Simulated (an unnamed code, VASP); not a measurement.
## Two plane-wave programs on GaN

```xyz
12
Lattice="4.5070 0.0000 0.0000 0.0000 2.2535 -2.2535 0.0000 6.5484 6.5484" Properties=species:S:1:pos:R:3 pbc="T T T"
Ga    0.0000    6.1970    6.1970
Ga    2.2535    1.6900   -0.5635
Ga    0.0000    1.6900    1.6900
Ga    2.2535    3.9435    1.6900
Ga    0.0000    3.9435    3.9435
Ga    2.2535    6.1970    3.9435
N     3.3803    2.8168    2.8168
N     1.1268    5.0703    2.8168
N     3.3803    5.0703    5.0703
N     1.1268    7.3238    5.0703
N     3.3803    0.5633    0.5633
N     1.1268    2.8168    0.5633
```

Alike in both runs: task single point; functional r2SCAN; k mesh 6 × 8 × 3; occupations gaussian, width 0.05 eV; no spin polarisation.

```csv
,VASP,unnamed code
version,VASP 6.6.1,unnamed code
potentials or method,"VASP PAW PBE potentials, release 64 (Ga_d, N)","scalar-relativistic, plane waves, PAW"
plane-wave cutoff (eV),520,500
valence electrons in the cell,108,108
```

VASP gave:

| Property | Result |
| --- | --- |
| gap on the k mesh at the Fermi level (eV) | 2.15 |
| least direct gap on the mesh (eV) | 2.15 |
| pressure (GPa) | 9.5 |
| traceless stress, the component that is largest in VASP (GPa) | 9.30 |
| rms of the force components (eV/Å) | 1.612 |

Q: What did the unnamed code give for the same quantities?

A: gap on the k mesh at the Fermi level (eV): 2.16; least direct gap on the mesh (eV): 2.16; pressure (GPa): 8.3; traceless stress, the component that is largest in VASP (GPa): 9.21; rms of the force components (eV/Å): 1.598.

VASP's potentials were made for PBE, not for r2SCAN. Atom by atom the forces differ by 0.016 eV/Å (rms over components). The functional is the same, so the differences come from potentials, cutoffs and numerics.

How long it took:

|  | VASP | unnamed code |
| --- | --- | --- |
| wall time | not given | 17 s |
| run on | 1 core | 2 threads |
| processor | Intel Xeon 8259CL | Intel Xeon 6975P-C (Granite Rapids) |
| launch command | `mpirun -np 1 vasp_std > vasp.out` | `dft run input.yaml --threads 2 --pin off --max-ram 5120MiB --backend cpu --events-out ev --progress --plain --runs-dir out` |

Each time is that of a single run on a host shared with other jobs, which can slow it. A time includes anything else that the run computed. The unnamed code was a development build. These times show the scale of the cost.
